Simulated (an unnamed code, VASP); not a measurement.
**Ti2B: VASP beside the unnamed code**

```xyz
6
Lattice="4.7226 0.0000 0.0000 0.0000 4.7226 0.0000 0.0000 0.0000 2.9910" Properties=species:S:1:pos:R:3 pbc="T T T"
Ti    1.4404    1.4404    0.0000
Ti    0.9209    3.8017    1.4955
Ti    3.2822    3.2822    0.0000
Ti    3.8017    0.9209    1.4955
B     0.0000    0.0000    0.0000
B     2.3613    2.3613    1.4955
```

Change from the starting cell: species swapped into the VO2 type (P4_2/mnm, No. 136).

Alike in both runs: task relaxation of cell and atoms; functional PBE; k mesh 4 × 4 × 6; occupations gaussian, width 0.1 eV; no spin polarisation.

```csv
,VASP,unnamed code
version,VASP 6.6.1,unnamed code
potentials or method,"VASP PAW PBE potentials, release 64 (Ti_sv, B), cutoff 600 eV","scalar-relativistic, plane waves, PAW"
valence electrons in the cell,54,54
```

```csv
,VASP,unnamed code,unnamed code less VASP
"gap on the k mesh at the Fermi level, each at its own relaxed structure (eV)",none,none,-
relaxed volume (Å³/atom),14.75,14.76,+0.014
relaxed length of the cell vector where the two differ most in proportion (Å),3.298,3.310,+0.0122
```

A gap of «none» marks a metal or a gap that the smearing closes.

Noted on VASP's run: the volume moved by over 15 %.

Cost of the runs:

- unnamed code: 26 s of wall time on 1 thread of an Arm Neoverse V2, started by `dft run input.yaml --threads 1 --pin off --max-ram 2560MiB --backend cpu --events-out ev --progress --plain --runs-dir out`.

Each run was timed once on a shared host, so it is rough. The unnamed code's time covers its whole relaxation, of 8 steps. The unnamed code was a development build. These times show the scale of the cost.
